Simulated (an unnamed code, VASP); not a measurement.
**Zr8O15 in VASP and in the unnamed code**

File INCAR:

```
SYSTEM = Zr8O15
  PREC = Accurate
  ENCUT = 520
  EDIFF = 1E-7
  ISMEAR = 0
  SIGMA = 0.01
  LREAL = .FALSE.
  LASPH = .TRUE.
  NELM = 120
  ALGO = Normal
  ISIF = 2
  LWAVE = .FALSE.
  LCHARG = .FALSE.
  GGA = PE
  IBRION = 2
  NSW = 65
  EDIFFG = -0.025
  GGA_COMPAT = .FALSE.
  NELMIN = 4
  KPAR = 2
  NCORE = 2
```

The input KPOINTS:

```
Automatic mesh
0
G
  2 2 2
  0 0 0
```

File POSCAR:

```
Zr8O15
1.0
    7.2420009745      0.0000000000      0.0000000000
    0.0000000000      7.2420009745      0.0000000000
   -3.6210004873     -3.6210004873      5.2824377893
Zr O
8 15
Direct
   -0.0023916070      0.4944017239      0.0021367081
    0.0078522822      0.0027361299      0.0057248327
    0.5000000000      0.5000000000      0.0000000000
    0.5000000000      0.0000000000      0.0000000000
    0.5003732228      0.4938262778      0.4897331446
    0.5000000000      0.0000000000      0.5000000000
    0.0070151101      0.4833149778      0.4935129346
    0.0000000000      0.0000000000      0.5000000000
    0.1535946910      0.9035946910      0.3071893821
    0.6535946910      0.4035946910      0.3071893821
    0.6535946910      0.9035946910      0.3071893821
    0.4035946910      0.6535946910      0.8071893821
    0.4035946910      0.1535946910      0.8071893821
    0.9035946910      0.6535946910      0.8071893821
    0.9035946910      0.1535946910      0.8071893821
    0.5964053090      0.3464053090      0.6928106179
    0.5964053090      0.8464053090      0.6928106179
    0.0964053090      0.3464053090      0.6928106179
    0.0964053090      0.8464053090      0.6928106179
    0.3464053090      0.5964053090      0.1928106179
    0.3464053090      0.0964053090      0.1928106179
    0.8464053090      0.5964053090      0.1928106179
    0.8464053090      0.0964053090      0.1928106179
```

Input for the unnamed code:

```yaml
crystal:
  lattice:
    - [7.2420009745, 0.0, 0.0]
    - [0.0, 7.2420009745, 0.0]
    - [-3.6210004873, -3.6210004873, 5.2824377893]
  atoms:
    - { symbol: Zr, position: [-0.002391607, 0.4944017239, 0.0021367081] }
    - { symbol: Zr, position: [0.0078522822, 0.0027361299, 0.0057248327] }
    - { symbol: Zr, position: [0.5, 0.5, 0.0] }
    - { symbol: Zr, position: [0.5, 0.0, 0.0] }
    - { symbol: Zr, position: [0.5003732228, 0.4938262778, 0.4897331446] }
    - { symbol: Zr, position: [0.5, 0.0, 0.5] }
    - { symbol: Zr, position: [0.0070151101, 0.4833149778, 0.4935129346] }
    - { symbol: Zr, position: [0.0, 0.0, 0.5] }
    - { symbol: O, position: [0.153594691, 0.903594691, 0.3071893821] }
    - { symbol: O, position: [0.653594691, 0.403594691, 0.3071893821] }
    - { symbol: O, position: [0.653594691, 0.903594691, 0.3071893821] }
    - { symbol: O, position: [0.403594691, 0.653594691, 0.8071893821] }
    - { symbol: O, position: [0.403594691, 0.153594691, 0.8071893821] }
    - { symbol: O, position: [0.903594691, 0.653594691, 0.8071893821] }
    - { symbol: O, position: [0.903594691, 0.153594691, 0.8071893821] }
    - { symbol: O, position: [0.596405309, 0.346405309, 0.6928106179] }
    - { symbol: O, position: [0.596405309, 0.846405309, 0.6928106179] }
    - { symbol: O, position: [0.096405309, 0.346405309, 0.6928106179] }
    - { symbol: O, position: [0.096405309, 0.846405309, 0.6928106179] }
    - { symbol: O, position: [0.346405309, 0.596405309, 0.1928106179] }
    - { symbol: O, position: [0.346405309, 0.096405309, 0.1928106179] }
    - { symbol: O, position: [0.846405309, 0.596405309, 0.1928106179] }
    - { symbol: O, position: [0.846405309, 0.096405309, 0.1928106179] }
  host:
    lattice:
      - [3.6210004873, 0.0, 0.0]
      - [0.0, 3.6210004873, 0.0]
      - [0.0, 0.0, 5.2824377893]
    atoms:
      - { symbol: Zr, position: [0.0, 0.0, 0.0] }
      - { symbol: Zr, position: [0.5, 0.5, 0.5] }
      - { symbol: O, position: [0.0, 0.5, 0.3071893821] }
      - { symbol: O, position: [0.0, 0.5, 0.8071893821] }
      - { symbol: O, position: [0.5, 0.0, 0.6928106179] }
      - { symbol: O, position: [0.5, 0.0, 0.1928106179] }
basis:
  ecutwfc: 420
  xc_grid: 2
kpoints:
  mp_grid: { grid: [2, 2, 2], shift: [0.0, 0.0, 0.0] }
hamiltonian:
  xc: pbe
scf:
  occupations: { method: gaussian, width: 0.01 }
output:
  forces: true
  stress: false
  eigenvalues: true
  charged_corrections: { defect_position: [0.15359469, 0.40359469, 0.30718938] }
  write_density: true
  write_potential: true
  elf: true
  volumetric_format: npy
relax:
  adjacent_minimum: "off"
  f_tol: 0.025
  max_steps: 45
```

Alike in both runs: task relaxation of the atoms; functional PBE; k mesh 2 × 2 × 2; occupations gaussian, width 0.01 eV; no spin polarisation.

|  | VASP | unnamed code |
| --- | --- | --- |
| version | VASP 6.6.1 | unnamed code |
| potentials or method | VASP PAW PBE potentials, release 64 (Zr_sv, O) | scalar-relativistic, plane waves, PAW |
| plane-wave cutoff (eV) | 520 | 420 |
| valence electrons in the cell | 186 | 186 |

VASP gave:

| Quantity | Value |
| --- | --- |
| gap on the k mesh at the Fermi level, each at its own relaxed structure (eV) | 1.07 |

Question: What did the unnamed code give for the same quantities?

Answer: gap on the k mesh at the Fermi level, each at its own relaxed structure (eV): 1.08.

The k mesh is coarse, so the values compare programs but aren't converged.

Time and hardware:

|  | VASP | unnamed code |
| --- | --- | --- |
| wall time | not given | 25 s |
| run on | 4 cores (one MPI rank each) | 4 threads |
| processor | Intel Xeon Platinum 8259CL (Skylake/Cascade Lake) | virtual AMD Turin (Zen 5) |
| launch command | `mpirun -np 4 vasp_std > vasp.out` | `dft run input.yaml --threads 4 --pin off --max-ram 10240MiB --backend cpu --events-out ev --progress --plain --runs-dir out` |

Each run was timed once on a host shared with other jobs, which can slow it. The unnamed code's time covers its whole relaxation, of 6 steps. The unnamed code was a development build.
